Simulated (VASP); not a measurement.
# Al in VASP: notebook

Runs on Al. Level: PBEsol. Tasks: single point.

Everything below comes from runs of VASP 6.6.1. Logs are shortened: lines on timing, memory, paths and dates and some standing lists are left out, and cuts for length are marked.

**1. The cell of the first run**

The cell holds a slab with vacuum, 5 atoms: a = 2.839 Å, b = 2.839 Å, c = 25.272 Å, α = 90.00°, β = 90.00°, γ = 60.00°.

**2. Single point, PBEsol**

File INCAR:

```
ALGO = Normal ; DIPOL = 0.5 0.5 0.500
EDIFF = 1E-6 ; ENCUT = 400
GGA = PS ; GGA_COMPAT = False
IDIPOL = 3 ; ISIF = 2
ISMEAR = 1 ; LASPH = True
LCHARG = True ; LDIPOL = True
LELF = True ; LREAL = False
LVACPOTAV = True ; LVHAR = True
LWAVE = False ; NBANDS = 16
NELM = 120 ; NELMDL = -8
PREC = Accurate ; SIGMA = 0.1
```

File KPOINTS:

```
k-points
0
Gamma
  13 13 1
```

File POSCAR:

```
Al
1.0
    2.8389975700      0.0000000000      0.0000000000
    1.4194987850      2.4586440170      0.0000000000
    0.0000000000      0.0000000000     25.2721272360
Al
5
Direct
    0.6666666667      0.6666666667      0.3165542784
    0.0000000000      0.0000000000      0.4082771392
    0.3333333333      0.3333333333      0.5000000000
    0.6666666667      0.6666666667      0.5917228608
    0.0000000000      0.0000000000      0.6834457216
```

Potentials or basis: VASP PAW PBE potentials, release 64 (Al).

On the command line:

```sh
> cat potpaw_PBE.64/Al/POTCAR > POTCAR
> mpirun -np 1 vasp_std > vasp.out
```

OUTCAR:

```text
EDIFF = 1E-6
   ENCUT = 400
   GGA = PS
   ISIF = 2
   ISMEAR = 1
   LASPH = True
   LREAL = False
   NELM = 120
   NELMDL = -8
   PREC = Accurate

 ion  position               nearest neighbor table
   1  0.667  0.667  0.317-   2 2.84   2 2.84   2 2.84
   2  0.000  0.000  0.408-   3 2.84   1 2.84   3 2.84   1 2.84   3 2.84   1 2.84
   3  0.333  0.333  0.500-   2 2.84   4 2.84   4 2.84   2 2.84   2 2.84   4 2.84
   4  0.667  0.667  0.592-   3 2.84   5 2.84   3 2.84   5 2.84   5 2.84   3 2.84
   5  0.000  0.000  0.683-   4 2.84   4 2.84   4 2.84

  LATTYP: Found a hexagonal cell.
 ALAT       =     2.8389975701
 C/A-ratio  =     8.9017783961

  Lattice vectors:

 A1 = (  -1.4194987850,  -2.4586440170,   0.0000000000)
 A2 = (   2.8389975700,   0.0000000000,   0.0000000000)
 A3 = (   0.0000000000,   0.0000000000,  25.2721272360)

Analysis of symmetry for initial positions (statically):
=====================================================================
 Subroutine PRICEL returns:
 Original cell was already a primitive cell.

 Routine SETGRP: Setting up the symmetry group for a
 hexagonal supercell.

 Subroutine GETGRP returns: Found 12 space group operations
 (whereof  6 operations were pure point group operations)
 out of a pool of 24 trial point group operations.

The static configuration has the point symmetry C_3v.
 The point group associated with its full space group is D_3d.

Analysis of symmetry for dynamics (positions and initial velocities):
=====================================================================
 Subroutine PRICEL returns:
 Original cell was already a primitive cell.

 Routine SETGRP: Setting up the symmetry group for a
 hexagonal supercell.

 Subroutine GETGRP returns: Found 12 space group operations
 (whereof  6 operations were pure point group operations)
 out of a pool of 24 trial point group operations.

The dynamic configuration has the point symmetry C_3v.
 The point group associated with its full space group is D_3d.

 Subroutine INISYM returns: Found 12 space group operations
 (whereof  6 operations are pure point group operations),
 and found     1 'primitive' translations

----------------------------------------------------------------------------------------

                                     Primitive cell

  volume of cell :     176.4016

  direct lattice vectors                    reciprocal lattice vectors
     2.838997570  0.000000000  0.000000000     0.352237005 -0.203364129  0.000000000
     1.419498785  2.458644017  0.000000000     0.000000000  0.406728259  0.000000000
     0.000000000  0.000000000 25.272127236     0.000000000  0.000000000  0.039569285

  length of vectors
     2.838997570  2.838997570 25.272127236     0.406728259  0.406728259  0.039569285

  position of ions in fractional coordinates (direct lattice)
     0.666666667  0.666666667  0.316554278
     0.000000000  0.000000000  0.408277139
     0.333333333  0.333333333  0.500000000
     0.666666667  0.666666667  0.591722861
     0.000000000  0.000000000  0.683445722

  ion indices of the primitive-cell ions
   primitive index   ion index
                 1           1
                 2           2
                 3           3
                 4           4
                 5           5

----------------------------------------------------------------------------------------

 KPOINTS: k-points

Automatic generation of k-mesh.
 Grid dimensions read from file:
 generate k-points for:   13   13    1

 Generating k-lattice:

  Cartesian coordinates                     Fractional coordinates (reciprocal lattice)
     0.027095154 -0.015643395  0.000000000     0.076923077 -0.000000000  0.000000000
     0.000000000  0.031286789  0.000000000     0.000000000  0.076923077  0.000000000
     0.000000000  0.000000000  0.039569285     0.000000000  0.000000000  1.000000000

  Length of vectors
     0.031286789  0.031286789  0.039569285

  Shift w.r.t. Gamma in fractional coordinates (k-lattice)
     0.000000000  0.000000000  0.000000000

 Subroutine IBZKPT returns following result:
 ===========================================

 Found     21 irreducible k-points:

 Following reciprocal coordinates:
            Coordinates               Weight
  0.000000  0.000000  0.000000      1.000000
  0.076923 -0.000000  0.000000      6.000000
  0.153846 -0.000000  0.000000      6.000000
  0.230769 -0.000000  0.000000      6.000000
  0.307692 -0.000000  0.000000      6.000000
  0.384615  0.000000  0.000000      6.000000
[... 13 lines left out ...]
 -0.384615  0.230769  0.000000      6.000000
 -0.384615  0.307692  0.000000      6.000000
   k-points           NKPTS =     21   k-points in BZ     NKDIM =     21   number of bands    NBANDS=     16
   number of dos      NEDOS =    301   number of ions     NIONS =      5
   total plane-waves  NPLWV =  67200
   dimension x,y,z NGX =    20 NGY =   20 NGZ =  168
   dimension x,y,z NGXF=    40 NGYF=   40 NGZF=  336
   ions per type =               5
   NGX,Y,Z   is equivalent  to a cutoff of  11.71, 11.71, 11.05 a.u.
   NGXF,Y,Z  is equivalent  to a cutoff of  23.42, 23.42, 22.10 a.u.
 SYSTEM =  unknown system
   PREC   = accura    normal or accurate (medium, high low for compatibility)
   ISTART =      0    job   : 0-new  1-cont  2-samecut
   ICHARG =      2    charge: 1-file 2-atom 10-const
   ISPIN  =      1    spin polarized calculation?
   LNONCOLLINEAR =      F non collinear calculations
   LSORBIT =      F    spin-orbit coupling
   LASPH  =      T    aspherical Exc in radial PAW
   ENCUT  =  400.0 eV  29.40 Ry    5.42 a.u.   4.63  4.63 41.21*2*pi/ulx,y,z
   NELM   =    120;   NELMIN=  2; NELMDL= -8     # of ELM steps
   EDIFF  = 0.1E-05   stopping-criterion for ELM
   LREAL  =      F    real-space projection
   EDIFFG = 0.1E-04   stopping-criterion for IOM
   NSW    =      0    number of steps for IOM
   IBRION =     -1    ionic relax: 0-MD 1-quasi-New 2-CG
   NFREE  =      0    steps in history (QN), initial steepest desc. (CG)
   ISIF   =      2    stress and relaxation
   ISYM   =      2    0-nonsym 1-usesym 2-fastsym
   POTIM  = 0.5000    time-step for ionic-motion
   TEBEG  =    0.0;   TEEND  =   0.0 temperature during run
   PSTRESS=    0.0 pullay stress
   NELECT =      15.0000    total number of electrons
   NUPDOWN=      -1.0000    fix difference up-down
   EMIN   =  10.00;   EMAX   =-10.00  energy-range for DOS
   EFERMI =   0.00;   METHOD = LEGACY
   ISMEAR =     1;   SIGMA  =   0.10  broadening in eV -4-tet -1-fermi 0-gaus
   EFERMI_NEDOS =   21; number of points for ismear=-14 and -15
   IALGO  =     38    algorithm
   IMIX   =      4    mixing-type and parameters
     AMIX     =   0.40;   BMIX     =  1.00
     AMIX_MAG =   1.60;   BMIX_MAG =  1.00
  volume/ion in A,a.u.               =      35.28       238.08
  Fermi-wavevector in a.u.,A,eV,Ry     =   0.719898  1.360410  7.051266  0.518253
  Thomas-Fermi vector in A             =   1.809212
   LORBIT       =      0    0 simple, 1 ext, 2 COOP (PROOUT), +10 PAW based schemes
   GGA     = PS    functional components
   LHFCALC =     F    Hartree Fock is set to
   AEXX    =    0.0000 exact exchange contribution
   IVDW    =     0    specifies the selected vdW correction
   LEPSILON=     F    determine dielectric tensor
   LRPA    =     F    only Hartree local field effects (RPA)
 non-spin polarized calculation
 Methfessel and Paxton  Order N= 1 SIGMA  =   0.10
  energy-cutoff  :      400.00
  volume of cell :      176.40
 maximum number of plane-waves:      3240
   NGX =  9   NGY =  9   NGZ = 83

 dipolmoment           0.000000      0.000000      0.000000 electrons x Angstroem

 number of electron      15.0000000 magnetization

 dipolmoment           0.000000      0.000000     -0.000000 electrons x Angstroem

 Free energy of the ion-electron system (eV)
  ---------------------------------------------------
  ext. energy  EPLUGINS =         0.00000000
  ---------------------------------------------------
  free energy    TOTEN  =       -19.59331472 eV

  energy without entropy =      -19.59208915  energy(sigma->0) =      -19.59290620

 E-fermi :   1.4950     XC(G=0):  -5.4690

 val. band max:        1.4521150409   @ k =  -0.3846   0.2308   0.0000
 cond. band min:       1.5070039461   @ k =   0.4615   0.2308   0.0000
 fundamental gap:      0.0548889052
 Fermi energy:         1.4949794711

 k-point     1 :       0.0000    0.0000    0.0000
  band No.  band energies     occupation
      1      -9.4578      2.00000
      2      -8.7625      2.00000
      3      -7.6142      2.00000
      4      -6.0629      2.00000
      5      -4.1163      2.00000
      6      -2.0915      2.00000
[... 8 lines left out ...]
     15       9.9099      0.00000
     16      12.6452      0.00000

 k-point     2 :       0.0769   -0.0000    0.0000
  band No.  band energies     occupation
      1      -9.3132      2.00000
      2      -8.6185      2.00000
      3      -7.4711      2.00000
      4      -5.9208      2.00000
      5      -3.9744      2.00000
      6      -1.9560      2.00000
[... 8 lines left out ...]
     15      10.0176      0.00000
     16      10.2216      0.00000

 k-point     3 :       0.1538   -0.0000    0.0000
  band No.  band energies     occupation
      1      -8.8803      2.00000
      2      -8.1874      2.00000
      3      -7.0428      2.00000
      4      -5.4958      2.00000
      5      -3.5504      2.00000
      6      -1.5501      2.00000
[... 8 lines left out ...]
     15       8.2780      0.00000
     16       8.8686      0.00000

 k-point     4 :       0.2308   -0.0000    0.0000
  band No.  band energies     occupation
      1      -8.1619      2.00000
      2      -7.4721      2.00000
      3      -6.3322      2.00000
      4      -4.7912      2.00000
      5      -2.8501      2.00000
      6      -0.8764      2.00000
[... 8 lines left out ...]
     15       7.5892      0.00000
     16       8.5810      0.00000

 k-point     5 :       0.3077   -0.0000    0.0000
  band No.  band energies     occupation
      1      -7.1625      2.00000
      2      -6.4770      2.00000
      3      -5.3442      2.00000
      4      -3.8135      2.00000
      5      -1.8894      2.00000
      6       0.0463      2.00000
[... 8 lines left out ...]
     15       7.9129      0.00000
     16       8.1539      0.00000

 k-point     6 :       0.3846    0.0000    0.0000
  band No.  band energies     occupation
      1      -5.8883      2.00000
      2      -5.2089      2.00000
      3      -4.0873      2.00000
      4      -2.5802      2.00000
      5      -0.8500      2.00000
      6      -0.4237      2.00000
[... 8 lines left out ...]
     15       7.7296      0.00000
     16       7.9495      0.00000
[... 210 lines left out ...]
 k-point    18 :       0.4615    0.2308    0.0000
  band No.  band energies     occupation
      1      -5.6067      2.00000
      2      -4.9286      2.00000
      3      -3.8091      2.00000
      4      -2.3023      2.00000
      5      -0.4527      2.00000
      6       1.1804      2.00008
[... 8 lines left out ...]
     15       5.2462      0.00000
     16       6.6098      0.00000

 k-point    19 :      -0.4615    0.2308    0.0000
  band No.  band energies     occupation
      1      -4.2086      2.00000
      2      -3.5390      2.00000
      3      -2.4388      2.00000
      4      -1.0172      2.00000
      5      -0.6326      2.00000
      6      -0.0603      2.00000
[... 8 lines left out ...]
     15       4.8372      0.00000
     16       5.5784      0.00000

 k-point    20 :      -0.3846    0.2308    0.0000
  band No.  band energies     occupation
      1      -2.5725      2.00000
      2      -2.5411      2.00000
      3      -1.9365      2.00000
      4      -1.8602      2.00000
      5      -0.9826      2.00000
      6      -0.6936      2.00000
[... 8 lines left out ...]
     15       4.5046      0.00000
     16       4.7275      0.00000

 k-point    21 :      -0.3846    0.3077    0.0000
  band No.  band energies     occupation
      1      -2.6906      2.00000
      2      -2.0367      2.00000
      3      -1.0295      2.00000
      4      -0.9462      2.00000
      5      -0.8602      2.00000
      6      -0.3585      2.00000
[... 8 lines left out ...]
     15       4.5046      0.00000
     16       4.6009      0.00000

------------------------ aborting loop because EDIFF is reached ----------------------------------------

  FORCE on cell =-STRESS in cart. coord.  units (eV):
  Direction    XX          YY          ZZ          XY          YZ          ZX
  --------------------------------------------------------------------------------------
  -------------------------------------------------------------------------------------
  Total       -1.3383484     -1.3383484      0.6404556      0.0000000      0.0000000      0.0000000
  in kB      -12.1556247    -12.1556247      5.8169742      0.0000000      0.0000000      0.0000000
  external PRESSURE =      -6.1647584 kB  Pullay stress =       0.0000000 kB

 VOLUME and BASIS-vectors are now :
 -----------------------------------------------------------------------------
  energy-cutoff  :      400.00
  volume of cell :      176.40
      direct lattice vectors                 reciprocal lattice vectors
     2.838997570  0.000000000  0.000000000     0.352237005 -0.203364129  0.000000000
     1.419498785  2.458644017  0.000000000     0.000000000  0.406728259  0.000000000
     0.000000000  0.000000000 25.272127236     0.000000000  0.000000000  0.039569285

 POSITION                                       TOTAL-FORCE (eV/Angst)
 -----------------------------------------------------------------------------------
      2.83900      1.63910      8.00000         0.000000     -0.000000     -0.107871
      0.00000      0.00000     10.31803         0.000000      0.000000      0.074956
      1.41950      0.81955     12.63606         0.000000      0.000000     -0.000000
      2.83900      1.63910     14.95410        -0.000000     -0.000000     -0.074956
      0.00000      0.00000     17.27213        -0.000000     -0.000000      0.107871
 -----------------------------------------------------------------------------------
    total drift:                                0.000000      0.000000     -0.000000

  FREE ENERGIE OF THE ION-ELECTRON SYSTEM (eV)
  ---------------------------------------------------
  free  energy   TOTEN  =       -19.5933147229 eV

  energy  without entropy=      -19.5920891550  energy(sigma->0) =      -19.59290620

 vacuum level on the upper side and lower side of the slab         5.686         5.686
```

Wall time 74 s (1 thread of Intel Xeon 8481C, shared host); peak memory 0.24 GiB.

What came out:

* Free energy: -19.5933 eV
* Largest force: 0.108 eV/Å
* Band gap on the k mesh: zero (an odd number of electrons rules out a gap without spin polarisation)

Forces on the atoms (eV/Å):
```
Al   0.000  0.000 -0.108
Al   0.000  0.000  0.075
Al   0.000  0.000  0.000
Al   0.000  0.000 -0.075
Al   0.000  0.000  0.108
```

Levels at points of the mesh, in eV from the Fermi level:
```csv
k point,band 4,band 5,band 6,band 7,band 8,band 9,band 10,band 11
"(0.00, 0.00, 0.00)",-7.56,-5.61,-3.59,-1.13,1.26,3.13,4.14,4.35
```

Caveat: the PAW data sets were made with another functional, which shifts forces and pressure a little.

**3. Single point, PBEsol**

File INCAR:

```
PREC = Accurate
ENCUT = 400
EDIFF = 1E-6
ISMEAR = 1
SIGMA = 0.1
LREAL = F
LASPH = T
NELM = 120
ALGO = Normal
ISIF = 2
LWAVE = F
LCHARG = F
LDIPOL = T
IDIPOL = 3
DIPOL = 0.5 0.5 0.500
GGA = PS
NBANDS = 20
GGA_COMPAT = F
NELMDL = -8
```

File KPOINTS:

```
regular mesh
0
Gamma
  13 13 1
```

File POSCAR:

```
Al
1.0
    2.8389975700      0.0000000000      0.0000000000
    1.4194987850      2.4586440170      0.0000000000
    0.0000000000      0.0000000000     29.9081908530
Al
7
Direct
    0.0000000000      0.0000000000      0.2674852531
    0.3333333333      0.3333333333      0.3449901687
    0.6666666667      0.6666666667      0.4224950844
    0.0000000000      0.0000000000      0.5000000000
    0.3333333333      0.3333333333      0.5775049156
    0.6666666667      0.6666666667      0.6550098313
    0.0000000000      0.0000000000      0.7325147469
```

Potentials or basis: VASP PAW PBE potentials, release 64 (Al).

On the command line:

```sh
> cat potpaw_PBE.64/Al/POTCAR > POTCAR
> mpirun -np 1 vasp_std > vasp.out
```

Wall time 2.6 min (1 thread of Intel Xeon (Emerald Rapids), shared host); peak memory 0.26 GiB.

The run converged. Its results:

```
Free energy            : -27.7691 eV
Largest force          : 0.164 eV/Å
Band gap on the k mesh : zero (an odd number of electrons rules out a gap without spin polarisation)
```

Forces on the atoms (eV/Å):
```
Al   0.000  0.000 -0.100
Al   0.000  0.000  0.164
Al   0.000  0.000 -0.055
Al   0.000  0.000  0.000
Al   0.000  0.000  0.055
Al   0.000  0.000 -0.164
Al   0.000  0.000  0.100
```

Levels at points of the mesh, in eV from the Fermi level:
| k point | band 8 | band 9 | band 10 | band 11 | band 12 | band 13 |
| --- | --- | --- | --- | --- | --- | --- |
| (0.00, 0.00, 0.00) | -3.91 | -2.06 | -0.19 | 1.63 | 3.12 | 3.82 |

Caveat: the PAW data sets were made with another functional, which shifts forces and pressure a little.

**4. Single point, PBEsol**

File INCAR:

```
PREC     = Accurate       # precision mode
ENCUT    = 400            # plane-wave cutoff, eV
EDIFF    = 1E-6           # SCF threshold, eV
ISMEAR   = 1              # smearing method
SIGMA    = 0.1            # smearing width, eV
LREAL    = False          # projectors in reciprocal space
LASPH    = True           # aspherical terms in the spheres
NELM     = 120            # most SCF steps
ALGO     = Normal         # electronic algorithm
ISIF     = 2              # what is computed and relaxed
LWAVE    = False          # write WAVECAR
LCHARG   = True           # write CHGCAR
LDIPOL   = True         
IDIPOL   = 3            
DIPOL    = 0.5 0.5 0.500
GGA      = PS             # functional
LELF     = True           # ELF
LVHAR    = True         
LVACPOTAV= True         
NBANDS   = 10             # bands
GGA_COMPAT= False        
NELMDL   = -8
```

KPOINTS is that of step 3.

File POSCAR:

```
Al
1.0
    2.8389975700      0.0000000000      0.0000000000
    1.4194987850      2.4586440170      0.0000000000
    0.0000000000      0.0000000000     18.3180318090
Al
2
Direct
    0.6666666667      0.6666666667      0.4367281422
    0.0000000000      0.0000000000      0.5632718578
```

On the command line:

```sh
> cat potpaw_PBE.64/Al/POTCAR > POTCAR
> mpirun -np 1 vasp_std > vasp.out
```

It used 27 s of CPU time on 1 thread of Intel Xeon 8481C (shared host).

It converged, with:

```yaml
Free_energy: -7.3387 eV
Largest_force: 0.294 eV/Å
Band_gap_on_the_k_mesh: zero (bands 3 and 4 overlap by 1.32 eV)
```

Forces on the atoms (eV/Å):
```
Al   0.000  0.000 -0.294
Al   0.000  0.000  0.294
```

Levels at points of the mesh, in eV from the Fermi level:
| k point | band 1 | band 2 | band 3 | band 4 | band 5 | band 6 | band 7 |
| --- | --- | --- | --- | --- | --- | --- | --- |
| (0.00, 0.00, 0.00) | -10.08 | -6.85 | -2.61 | 1.70 | 3.75 | 4.75 | 4.88 |

Caveat: the PAW data sets were made with another functional, which shifts forces and pressure a little.

**5. Overview**

| cell | gap on the mesh (eV) | largest force (eV/Å) |
| --- | --- | --- |
| a = 2.839, b = 2.839, c = 25.272 Å, angles 90.0, 90.0, 60.0°, 5 atoms, atomic positions A | none | 0.11 |
| a = 2.839, b = 2.839, c = 29.908 Å, angles 90.0, 90.0, 60.0°, 7 atoms, atomic positions B | none | 0.16 |
| a = 2.839, b = 2.839, c = 18.318 Å, angles 90.0, 90.0, 60.0°, 2 atoms, atomic positions C | none | 0.29 |

Alike in all rows: task single point; level PBEsol; potentials or basis VASP PAW PBE potentials, release 64 (Al); no spin polarisation; k mesh 13 × 13 × 1; cutoff (eV) 400; smearing methfessel-paxton 0.1 eV.

Caveats: the PAW data sets were made with another functional, which shifts forces and pressure a little.

Absolute energies hang on the potentials; compare differences alone.

The gap in the log of VASP goes by the Fermi energy; the results here count the filled bands.